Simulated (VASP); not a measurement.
A run of VASP 6.6.1:

The input INCAR:

```
SYSTEM = CoSi2
ALGO = Normal
EDIFF = 1E-6
ENCUT = 520
GGA = PE
ISIF = 2
ISMEAR = 0
LASPH = .True.
LCHARG = .False.
LREAL = .False.
LWAVE = .False.
NBANDS = 26
NELM = 100
PREC = Accurate
SIGMA = 0.1
```

KPOINTS

```
k-points
0
Gamma
  10 10 8
  0 0 0
```

The input POSCAR:

```
CoSi2
1.0
    2.7266803057      2.7266803057      0.0000000000
   -2.7266803057      2.7266803057      0.0000000000
    0.0000000000      0.0000000000      5.1186836054
Co Si
2 4
Direct
    0.0000000000      0.0000000000      0.0000000000
    0.5000000000      0.5000000000      0.5000000000
    0.0000000000      0.5000000000      0.7500000000
    0.5000000000      0.0000000000      0.7500000000
    0.5000000000      0.0000000000      0.2500000000
    0.0000000000      0.5000000000      0.2500000000
```

Potentials or basis: VASP PAW PBE potentials, release 64 (Co, Si).

Command:

```sh
$ cat potpaw_PBE.64/Co/POTCAR potpaw_PBE.64/Si/POTCAR > POTCAR
$ mpirun -np 1 vasp_std > vasp.out
```

Hardware: 1 thread of AMD EPYC 9R45 96-Core Processor (Zen 5) (shared host).

How long does it take, and how much memory?

Run time: 97 s on 1 thread of AMD EPYC 9R45 96-Core Processor (Zen 5) (shared host), peak memory 0.27 GiB. Counts: scf iterations 14, k points 105.
